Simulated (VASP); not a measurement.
# Sr8Ti8O23 (a cell with a defect) in VASP: further runs

The runs below take Sr8Ti8O23 (a cell with a defect) through single point, with PBEsol.

All numbers are computed with VASP 6.6.1; they aren't measurements. Logs are shortened: lines on timing, memory, paths and dates and some standing lists are left out, and cuts for length are marked.

### 1 The cell of the first run

The cell holds a defect, 39 atoms: a = 7.782 Å, b = 7.782 Å, c = 7.782 Å, α = 90.00°, β = 90.00°, γ = 90.00°.

### 2 Single point, PBEsol

Input file INCAR:

```
SYSTEM = Sr8Ti8O23
PREC = Accurate
ENCUT = 520
EDIFF = 1E-7
ISMEAR = 0
SIGMA = 0.02
LREAL = Auto
LASPH = .TRUE.
NELM = 60
ALGO = Normal
ISIF = 2
LWAVE = .FALSE.
LCHARG = .TRUE.
GGA = PS
LELF = .TRUE.
LVHAR = .TRUE.
NELECT = 312.0
NBANDS = 182
LUSENCCL = .FALSE.
```

Input file KPOINTS:

```
Automatic mesh
0
Gamma
  2 2 2
  0.5 0.5 0.5
```

Input file POSCAR:

```
Sr8Ti8O23
1.0
    0.0000000000     -7.7822504618      0.0000000000
    0.0000000000      0.0000000000     -7.7822504618
    7.7822504618      0.0000000000      0.0000000000
Sr Ti O
8 8 23
Direct
   -0.0072529149     -0.0089628316      0.5021106708
   -0.0072529149      0.5089629304      0.5021106708
    0.5090647004     -0.0102352141      0.5011096750
    0.5090647004      0.5102353130      0.5011096750
   -0.0090608752     -0.0100644409     -0.0013401008
   -0.0090608752      0.5100644113     -0.0013401008
    0.5079176029     -0.0092737956     -0.0001508561
    0.5079176029      0.5092738944     -0.0001508561
    0.2476001010      0.2500000494      0.2350040016
    0.2501829014      0.7500000197      0.2518534979
    0.7448856894      0.2500000494      0.2566942570
    0.7507379811      0.7500000197      0.2499943955
    0.2456681405      0.2500000494      0.7688525356
    0.2503522612      0.7500000197      0.7456989503
    0.7489031648      0.2500000494      0.7480973567
    0.7498900259      0.7500000197      0.7505469053
    0.0227680927      0.2500000494      0.3077665017
    0.0049925147      0.7500000197      0.2434664638
    0.4981307167      0.2500000494      0.2687358895
    0.5059230642      0.7500000197      0.2492145440
    0.0037509715      0.2500000494      0.7325559654
    0.0015571331      0.7500000197      0.7530542776
    0.4926072502      0.2500000494      0.7529536641
    0.5000016408      0.7500000197      0.7470143795
    0.2598843368      0.4957177900      0.2541484638
    0.2598843368      1.0042822495      0.2541484638
    0.7588675061      0.4982461075      0.2516607516
    0.7588675061      1.0017539320      0.2516607516
    0.2500289614      0.4920698735      0.7251569488
    0.2500289614      1.0079301660      0.7251569488
    0.7491951112      0.5001238420      0.7543590416
    0.7491951112      0.9998760690      0.7543590416
    0.2261016924      0.2500000494      0.0016499083
    0.2555664341      0.7500000197     -0.0063458508
    0.7613027914      0.2500000494      0.0080321239
    0.7491146717      0.7500000197      0.0005080793
    0.2505446220      0.7500000197      0.4953416777
    0.7403949575      0.2500000494      0.5064101984
    0.7534012210      0.7500000197      0.5004571646
```

Potentials or basis: VASP PAW PBE potentials, release 64 (Sr_sv, Ti_sv, O).

Started as:

```bash
cat potpaw_PBE.64/Sr_sv/POTCAR potpaw_PBE.64/Ti_sv/POTCAR potpaw_PBE.64/O/POTCAR > POTCAR
mpirun -np 1 vasp_std > vasp.out
```

OUTCAR:

```text
SYSTEM = Sr8Ti8O23
   PREC = Accurate
   ENCUT = 520
   EDIFF = 1E-7
   ISMEAR = 0
   LREAL = Auto
   LASPH = .TRUE.
   NELM = 60
   ISIF = 2
   GGA = PS
   NELECT = 312.0

 ion  position               nearest neighbor table
   1  0.993  0.991  0.502-  17 2.53  39 2.64  30 2.65  28 2.67  21 2.70  22 2.71  32 2.73  37 2.75
                            18 2.75  38 2.81  26 2.84  16 3.29  12 3.30  14 3.34  10 3.37  15 3.37
   2  0.993  0.509  0.502-  17 2.53  39 2.64  29 2.65  27 2.67  21 2.70  22 2.71  31 2.73  37 2.75
                            18 2.75  38 2.81  25 2.84  16 3.29  12 3.30  14 3.34  10 3.37  15 3.37
   3  0.509  0.990  0.501-  39 2.66  30 2.67  24 2.67  20 2.71  38 2.71  19 2.72  32 2.72  26 2.73
                            37 2.74  28 2.75  23 2.82  16 3.28  12 3.29  11 3.33  14 3.34  15 3.36
   4  0.509  0.510  0.501-  39 2.66  29 2.67  24 2.67  20 2.71  38 2.71  19 2.72  31 2.72  25 2.73
                            37 2.74  27 2.75  23 2.82  16 3.28  12 3.29  11 3.33  14 3.34  15 3.36
   5  0.991  0.990  0.999-  36 2.65  18 2.67  22 2.67  28 2.67  32 2.68  35 2.70  33 2.73  34 2.78
                            26 2.89  21 2.90  30 2.94  17 3.15  16 3.28  12 3.29  13 3.35  14 3.38
   6  0.991  0.510  0.999-  36 2.65  18 2.67  22 2.67  27 2.67  31 2.68  35 2.70  33 2.73  34 2.78
                            25 2.89  21 2.90  29 2.94  17 3.15  16 3.28  12 3.29  13 3.35  14 3.38
   7  0.508  0.991  1.000-  36 2.65  32 2.68  20 2.70  34 2.71  24 2.72  26 2.77  28 2.77  23 2.79
                            35 2.82  19 2.91  30 2.94  33 2.98  16 3.29  12 3.30  10 3.37  15 3.38
   8  0.508  0.509  1.000-  36 2.65  31 2.68  20 2.70  34 2.71  24 2.72  25 2.77  27 2.77  23 2.79
                            35 2.82  19 2.91  29 2.94  33 2.98  16 3.29  12 3.30  10 3.37  15 3.38
   9  0.248  0.250  0.235-  33 1.82  17 1.84  25 1.92  26 1.92  19 1.97   6 3.39   5 3.39   8 3.39
                             7 3.39   2 3.51   1 3.51   3 3.54   4 3.54
  10  0.250  0.750  0.252-  37 1.89  18 1.91  25 1.98  26 1.98  20 1.99  34 2.01   4 3.36   3 3.36
                             2 3.37   1 3.37   8 3.37   7 3.37   5 3.38   6 3.38
  11  0.745  0.250  0.257-  19 1.92  27 1.94  28 1.94  35 1.94  38 1.94  17 2.20   3 3.33   4 3.33
                             1 3.38   2 3.38   7 3.39   8 3.39   6 3.43   5 3.43
  12  0.751  0.750  0.250-  20 1.91  36 1.94  39 1.95  27 1.96  28 1.96  18 1.98   5 3.29   6 3.29
                             4 3.29   3 3.29   8 3.30   7 3.30   2 3.30   1 3.30
  13  0.246  0.250  0.769-  33 1.82  21 1.90  29 1.91  30 1.91  23 1.93   6 3.35   5 3.35   8 3.39
                             7 3.39   2 3.50   1 3.50   3 3.56   4 3.56
  14  0.250  0.750  0.746-  34 1.93  22 1.94  24 1.94  37 1.95  29 2.01  30 2.01   2 3.34   1 3.34
                             4 3.34   3 3.34   5 3.38   6 3.38   8 3.38   7 3.38
  15  0.749  0.250  0.748-  38 1.88  31 1.95  32 1.95  21 1.99  23 1.99  35 2.03   3 3.36   4 3.36
                             1 3.37   2 3.37   7 3.38   8 3.38   6 3.38   5 3.38
  16  0.750  0.750  0.751-  32 1.94  31 1.94  24 1.94  36 1.95  39 1.95  22 1.96   5 3.28   6 3.28
                             4 3.28   3 3.28   8 3.29   7 3.29   2 3.29   1 3.29
  17  0.023  0.250  0.308-   9 1.84  11 2.20   1 2.53   2 2.53   6 3.15   5 3.15
  18  0.005  0.750  0.243-  10 1.91  12 1.98   5 2.67   6 2.67   2 2.75   1 2.75
  19  0.498  0.250  0.269-  11 1.92   9 1.97   3 2.72   4 2.72   7 2.91   8 2.91
  20  0.506  0.750  0.249-  12 1.91  10 1.99   8 2.70   7 2.70   4 2.71   3 2.71
  21  0.004  0.250  0.733-  13 1.90  15 1.99   1 2.70   2 2.70   6 2.90   5 2.90
  22  0.002  0.750  0.753-  14 1.94  16 1.96   5 2.67   6 2.67   2 2.71   1 2.71
[... 15 lines left out ...]
  38  0.740  0.250  0.506-  15 1.88  11 1.94   3 2.71   4 2.71   1 2.81   2 2.81
  39  0.753  0.750  0.500-  16 1.95  12 1.95   2 2.64   1 2.64   4 2.66   3 2.66

  LATTYP: Found a simple cubic cell.
 ALAT       =     7.7822504618

  Lattice vectors:

 A1 = (   0.0000000000,  -7.7822504618,   0.0000000000)
 A2 = (   0.0000000000,   0.0000000000,  -7.7822504618)
 A3 = (   7.7822504618,   0.0000000000,   0.0000000000)

Analysis of symmetry for initial positions (statically):
=====================================================================
 Subroutine PRICEL returns:
 Original cell was already a primitive cell.

 Routine SETGRP: Setting up the symmetry group for a
 simple cubic supercell.

 Subroutine GETGRP returns: Found  2 space group operations
 (whereof  1 operations were pure point group operations)
 out of a pool of 48 trial point group operations.

The static configuration has the point symmetry C_1 .
 The point group associated with its full space group is C_1h.

Analysis of symmetry for dynamics (positions and initial velocities):
=====================================================================
 Subroutine PRICEL returns:
 Original cell was already a primitive cell.

 Routine SETGRP: Setting up the symmetry group for a
 simple cubic supercell.

 Subroutine GETGRP returns: Found  2 space group operations
 (whereof  1 operations were pure point group operations)
 out of a pool of 48 trial point group operations.

The dynamic configuration has the point symmetry C_1 .
 The point group associated with its full space group is C_1h.

 Subroutine INISYM returns: Found  2 space group operations
 (whereof  1 operations are pure point group operations),
 and found     1 'primitive' translations

[... 114 lines left out ...]

  Shift w.r.t. Gamma in fractional coordinates (k-lattice)
     0.500000000  0.500000000  0.500000000

 Subroutine IBZKPT returns following result:
 ===========================================

 Found      2 irreducible k-points:

 Following reciprocal coordinates:
            Coordinates               Weight
  0.250000  0.250000  0.250000      4.000000
 -0.250000  0.250000  0.250000      4.000000
   k-points           NKPTS =      2   k-points in BZ     NKDIM =      2   number of bands    NBANDS=    182
   number of dos      NEDOS =    301   number of ions     NIONS =     39
   total plane-waves  NPLWV = 216000
   dimension x,y,z NGX =    60 NGY =   60 NGZ =   60
   dimension x,y,z NGXF=   120 NGYF=  120 NGZF=  120
   ions per type =               8   8  23
   NGX,Y,Z   is equivalent  to a cutoff of  12.82, 12.82, 12.82 a.u.
   NGXF,Y,Z  is equivalent  to a cutoff of  25.63, 25.63, 25.63 a.u.
 SYSTEM =  Sr8Ti8O23
   PREC   = accura    normal or accurate (medium, high low for compatibility)
   ISTART =      0    job   : 0-new  1-cont  2-samecut
   ICHARG =      2    charge: 1-file 2-atom 10-const
   ISPIN  =      1    spin polarized calculation?
   LNONCOLLINEAR =      F non collinear calculations
   LSORBIT =      F    spin-orbit coupling
   LASPH  =      T    aspherical Exc in radial PAW
   ENCUT  =  520.0 eV  38.22 Ry    6.18 a.u.  14.47 14.47 14.47*2*pi/ulx,y,z
   NELM   =     60;   NELMIN=  2; NELMDL= -5     # of ELM steps
   EDIFF  = 0.1E-06   stopping-criterion for ELM
   LREAL  =      T    real-space projection
   EDIFFG = 0.1E-05   stopping-criterion for IOM
   NSW    =      0    number of steps for IOM
   IBRION =     -1    ionic relax: 0-MD 1-quasi-New 2-CG
   NFREE  =      0    steps in history (QN), initial steepest desc. (CG)
   ISIF   =      2    stress and relaxation
   ISYM   =      2    0-nonsym 1-usesym 2-fastsym
   POTIM  = 0.5000    time-step for ionic-motion
   TEBEG  =    0.0;   TEEND  =   0.0 temperature during run
   PSTRESS=    0.0 pullay stress
   NELECT =     312.0000    total number of electrons
   NUPDOWN=      -1.0000    fix difference up-down
   EMIN   =  10.00;   EMAX   =-10.00  energy-range for DOS
   EFERMI =   0.00;   METHOD = LEGACY
   ISMEAR =     0;   SIGMA  =   0.02  broadening in eV -4-tet -1-fermi 0-gaus
   EFERMI_NEDOS =   21; number of points for ismear=-14 and -15
   IALGO  =     38    algorithm
   IMIX   =      4    mixing-type and parameters
     AMIX     =   0.40;   BMIX     =  1.00
     AMIX_MAG =   1.60;   BMIX_MAG =  1.00
  volume/ion in A,a.u.               =      12.09        81.55
  Fermi-wavevector in a.u.,A,eV,Ry     =   1.426772  2.696208 27.697074  2.035678
  Thomas-Fermi vector in A             =   2.547013
   LORBIT       =      0    0 simple, 1 ext, 2 COOP (PROOUT), +10 PAW based schemes
   GGA     = PS    functional components
   LHFCALC =     F    Hartree Fock is set to
   AEXX    =    0.0000 exact exchange contribution
   IVDW    =     0    specifies the selected vdW correction
   LEPSILON=     F    determine dielectric tensor
   LRPA    =     F    only Hartree local field effects (RPA)
 non-spin polarized calculation
 Gauss-broadening in eV      SIGMA  =   0.02
  energy-cutoff  :      520.00
  volume of cell :      471.32
 maximum number of plane-waves:     12704
 NGX is ok and might be reduce to    60

 number of electron     312.0000058 magnetization

 Free energy of the ion-electron system (eV)
  ---------------------------------------------------
  ext. energy  EPLUGINS =         0.00000000
  ---------------------------------------------------
  free energy    TOTEN  =      -337.94623973 eV

  energy without entropy =     -337.94623973  energy(sigma->0) =     -337.94623973

 E-fermi :   3.8986     XC(G=0): -11.4134

 val. band max:        3.7538780858   @ k =   0.2500   0.2500   0.2500
 cond. band min:       6.3473961290   @ k =  -0.2500   0.2500   0.2500
 fundamental gap:      2.5935180432
 Fermi energy:         3.8986391965

 k-point     1 :       0.2500    0.2500    0.2500
  band No.  band energies     occupation
      1     -52.3135      2.00000
      2     -52.2589      2.00000
      3     -52.2575      2.00000
      4     -52.2396      2.00000
      5     -52.1966      2.00000
      6     -52.1663      2.00000
[... 160 lines left out ...]
    167       7.5444      0.00000
    168       7.5811      0.00000

 k-point     2 :      -0.2500    0.2500    0.2500
  band No.  band energies     occupation
      1     -52.3135      2.00000
      2     -52.2589      2.00000
      3     -52.2575      2.00000
      4     -52.2396      2.00000
      5     -52.1966      2.00000
      6     -52.1663      2.00000
[... 160 lines left out ...]
    167       7.5316      0.00000
    168       7.5790      0.00000
 [bands above 168 left out]

------------------------ aborting loop because EDIFF is reached ----------------------------------------

  FORCE on cell =-STRESS in cart. coord.  units (eV):
  Direction    XX          YY          ZZ          XY          YZ          ZX
  --------------------------------------------------------------------------------------
  -------------------------------------------------------------------------------------
  Total      -13.7340428    -15.7755490    -15.2859495     -0.0989075      0.0000000      0.0000000
  in kB      -46.6867205    -53.6264998    -51.9621834     -0.3362204      0.0000000      0.0000000
  external PRESSURE =     -50.7584679 kB  Pullay stress =       0.0000000 kB

 VOLUME and BASIS-vectors are now :
 -----------------------------------------------------------------------------
  energy-cutoff  :      520.00
  volume of cell :      471.32
      direct lattice vectors                 reciprocal lattice vectors
     0.000000000 -7.782250462  0.000000000     0.000000000 -0.128497535  0.000000000
     0.000000000  0.000000000 -7.782250462     0.000000000  0.000000000 -0.128497535
     7.782250462  0.000000000  0.000000000     0.128497535  0.000000000  0.000000000

 POSITION                                       TOTAL-FORCE (eV/Angst)
 -----------------------------------------------------------------------------------
      3.90755     -7.72581     -7.71250        -0.013697     -0.011552     -0.018058
      3.90755     -7.72581     -3.96088        -0.013697     -0.011552      0.018058
      3.89976     -3.96167     -7.70260        -0.021441     -0.010101     -0.017778
      3.89976     -3.96167     -3.97078        -0.021441     -0.010101      0.017778
      7.77182     -7.71174     -7.70393         0.027152     -0.019640     -0.020867
      7.77182     -7.71174     -3.96945         0.027152     -0.019640      0.020867
[... 31 lines left out ...]
      3.94101     -5.76194     -1.94556         0.010250      0.008527      0.000000
      3.89468     -5.86316     -5.83669         0.032216     -0.013315      0.000000
 -----------------------------------------------------------------------------------
    total drift:                               -0.024286     -0.013833      0.015660

  FREE ENERGIE OF THE ION-ELECTRON SYSTEM (eV)
  ---------------------------------------------------
  free  energy   TOTEN  =      -337.9462397261 eV

  energy  without entropy=     -337.9462397261  energy(sigma->0) =     -337.94623973
```

Wall time 2.2 min (1 × NVIDIA H100 80GB with 1 thread of AMD EPYC 7R13 (Zen 3), shared host); peak memory 1.6 GiB.

Results:

```yaml
Free_energy: -337.9462 eV
Largest_force: 0.407 eV/Å
```

Forces on the atoms (eV/Å):
```
Sr  -0.014 -0.012 -0.018
Sr  -0.014 -0.012  0.018
Sr  -0.021 -0.010 -0.018
Sr  -0.021 -0.010  0.018
Sr   0.027 -0.020 -0.021
Sr   0.027 -0.020  0.021
Sr   0.038  0.006 -0.025
Sr   0.038  0.006  0.025
Ti   0.039  0.008  0.000
Ti  -0.030 -0.057  0.000
Ti  -0.006 -0.078  0.000
Ti   0.010 -0.009  0.000
Ti  -0.070 -0.012  0.000
Ti   0.041  0.002  0.000
Ti   0.029 -0.022  0.000
Ti   0.003 -0.010  0.000
O   -0.288  0.287  0.000
O    0.006  0.046  0.000
O   -0.047  0.002  0.000
O    0.015  0.043  0.000
O   -0.049 -0.013  0.000
O    0.008 -0.003  0.000
O    0.009 -0.039  0.000
O    0.003 -0.027  0.000
O    0.096  0.035  0.011
O    0.096  0.035 -0.011
O   -0.005  0.038 -0.017
O   -0.005  0.038  0.017
O    0.010 -0.020 -0.011
O    0.010 -0.020  0.011
O    0.009 -0.019  0.007
O    0.009 -0.019 -0.007
O   -0.014 -0.077  0.000
O    0.023  0.000  0.000
O   -0.036 -0.045  0.000
O   -0.015 -0.002  0.000
O    0.044  0.013  0.000
O    0.010  0.009  0.000
O    0.032 -0.013  0.000
```

Caveat: the cell carries a net charge on a neutralising background, which shifts energy and pressure; the cell is charged against a uniform background, so pressure and absolute levels hang on convention; the PAW data sets were made with another functional, which shifts forces and pressure a little.

### 3 Single point, PBEsol

Input file INCAR:

```
PREC = Accurate
ENCUT = 520
EDIFF = 1E-6
ISMEAR = 0
SIGMA = 0.02
LREAL = Auto
LASPH = T
NELM = 80
ALGO = Normal
ISIF = 2
LWAVE = F
LCHARG = F
GGA = PS
NELECT = 312.0
NBANDS = 182
LUSENCCL = F
```

KPOINTS is that of step 2.

Input file POSCAR:

```
Sr8Ti8O23
1.0
    0.0000000000     -7.7822504618      0.0000000000
    0.0000000000      0.0000000000     -7.7822504618
    7.7822504618      0.0000000000      0.0000000000
Sr Ti O
8 8 23
Direct
   -0.0071664360     -0.0109045578      0.5052852024
   -0.0071664360      0.5109045281      0.5052852024
    0.5074785269     -0.0117719162      0.5035801686
    0.5074785269      0.5117720150      0.5035801686
   -0.0077665195     -0.0112286286     -0.0034929485
   -0.0077665195      0.5112285989     -0.0034929485
    0.5066119395     -0.0112873520     -0.0030627387
    0.5066119395      0.5112873223     -0.0030627387
    0.2536984655      0.2500000494      0.2368032241
    0.2504513328      0.7500000197      0.2502497201
    0.7359862071      0.2500000494      0.2603221279
    0.7518533397      0.7500000197      0.2499906691
    0.2426404816      0.2500000494      0.7696763333
    0.2498887705      0.7500000197      0.7463018607
    0.7482755828      0.2500000494      0.7509528290
    0.7495858722      0.7500000197      0.7504099269
    0.0584649649      0.2500000494      0.3530598268
    0.0065163670      0.7500000197      0.2439074673
    0.4992294991      0.2500000494      0.2778772041
    0.5097493353      0.7500000197      0.2471043575
   -0.0001444312      0.2500000494      0.7412872444
    0.0007700857      0.7500000197      0.7512567256
    0.4910069419      0.2500000494      0.7519246558
    0.4996432612      0.7500000197      0.7477302393
    0.2659485210      0.4986689929      0.2417271211
    0.2659485210      1.0013309181      0.2417271211
    0.7657883834      0.4955130934      0.2521417178
    0.7657883834      1.0044869461      0.2521417178
    0.2486531383      0.4924718138      0.7264031179
    0.2486531383      1.0075280972      0.7264031179
    0.7476183179      0.5006107191      0.7537580586
    0.7476183179      0.9993893204      0.7537580586
    0.2201086959      0.2500000494      0.0018480515
    0.2542900681      0.7500000197     -0.0098391847
    0.7567548782      0.2500000494      0.0094610165
    0.7508100682      0.7500000197      0.0002338655
    0.2534554766      0.7500000197      0.4936379289
    0.7446672435      0.2500000494      0.5064095559
    0.7512992583      0.7500000197      0.5000481569
```

Potentials or basis: VASP PAW PBE potentials, release 64 (Sr_sv, Ti_sv, O).

Started as:

```bash
cat potpaw_PBE.64/Sr_sv/POTCAR potpaw_PBE.64/Ti_sv/POTCAR potpaw_PBE.64/O/POTCAR > POTCAR
mpirun -np 1 vasp_std > vasp.out
```

Run time: 2.2 min. Hardware: 1 × NVIDIA H100 80GB with 1 thread of AMD EPYC 7R13 (Zen 3), shared host; peak memory 1.5 GiB.

Results (log left out):

* Free energy: -337.6338 eV
* Largest force: 0.558 eV/Å

Forces in eV/Å, atoms in the order of the input:
```
Sr   0.005 -0.007 -0.002
Sr   0.005 -0.007  0.002
Sr  -0.019 -0.020 -0.012
Sr  -0.019 -0.020  0.012
Sr   0.031 -0.009 -0.023
Sr   0.031 -0.009  0.023
Sr   0.045 -0.004 -0.018
Sr   0.045 -0.004  0.018
Ti  -0.029 -0.015  0.000
Ti  -0.028 -0.061  0.000
Ti   0.009 -0.102  0.000
Ti   0.015  0.002  0.000
Ti  -0.047 -0.008  0.000
Ti   0.013  0.001  0.000
Ti   0.018 -0.025  0.000
Ti   0.003 -0.019  0.000
O   -0.354  0.431  0.000
O    0.009  0.037  0.000
O   -0.037  0.026  0.000
O    0.016  0.019  0.000
O   -0.057 -0.019  0.000
O    0.015 -0.006  0.000
O    0.014 -0.038  0.000
O    0.004 -0.024  0.000
O    0.075 -0.004  0.023
O    0.075 -0.004 -0.023
O    0.002  0.027 -0.023
O    0.002  0.027  0.023
O   -0.010 -0.023 -0.007
O   -0.010 -0.023  0.007
O    0.009 -0.022  0.007
O    0.009 -0.022 -0.007
O    0.028 -0.048  0.000
O    0.026 -0.008  0.000
O   -0.010 -0.057  0.000
O   -0.007  0.005  0.000
O    0.048  0.013  0.000
O    0.051  0.035  0.000
O    0.023 -0.010  0.000
```

Levels at points of the mesh, in eV from the Fermi level:
| k point | band 152 | band 153 | band 154 | band 155 | band 156 | band 157 | band 158 | band 159 | band 160 | band 161 |
| --- | --- | --- | --- | --- | --- | --- | --- | --- | --- | --- |
| (0.25, 0.25, 0.25) | -0.48 | -0.28 | -0.23 | -0.19 | -0.10 | 2.54 | 2.61 | 2.66 | 2.69 | 2.78 |

Caveat: the cell carries a net charge on a neutralising background, which shifts energy and pressure; the cell is charged against a uniform background, so pressure and absolute levels hang on convention; the PAW data sets were made with another functional, which shifts forces and pressure a little.

[end of part 1 of 2]
